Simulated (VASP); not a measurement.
A run of VASP 6.6.1 is set up as follows.

Contents of INCAR:

```
SYSTEM = BeS
  PREC = Accurate
  ENCUT = 600
  EDIFF = 1E-6
  ISMEAR = 0
  SIGMA = 0.02
  LREAL = .FALSE.
  LASPH = .TRUE.
  NELM = 120
  ALGO = Normal
  ISIF = 2
  LWAVE = .FALSE.
  LCHARG = .FALSE.
  NBANDS = 11
  GGA_COMPAT = .FALSE.
```

Contents of KPOINTS:

```
regular mesh
0
G
  8 8 8
  0 0 0
```

File POSCAR:

```
BeS
1.0
    0.0000000000      2.4970952500      2.4970952500
    2.4970952500      0.0000000000      2.4970952500
    2.4970952500      2.4970952500      0.0000000000
Be S
1 1
Direct
    0.0000000000      0.0000000000      0.0000000000
    0.7500000000      0.7500000000      0.7500000000
```

Potentials or basis: VASP PAW LDA potentials, release 64 (Be, S).

The run is started by

```console
$ cat potpaw_LDA.64/Be/POTCAR potpaw_LDA.64/S/POTCAR > POTCAR
$ mpirun -np 1 vasp_std > vasp.out
```

Problem. Predict the band gap on the k mesh.

Solution. 3.07 eV (least direct gap 4.96 eV).

Problem. Estimate the pressure.

Solution. -9.8 GPa.

Caveat: the cell differs from its parent crystal (strained); the cell stands under tension. A k mesh can miss the band edges.

Time and hardware: the LDA single point behind this (2 atoms in its input) needed 7.9 s (wall time) on one MPI rank of Intel Xeon Platinum 8375C (Ice Lake). The host was shared with other jobs.
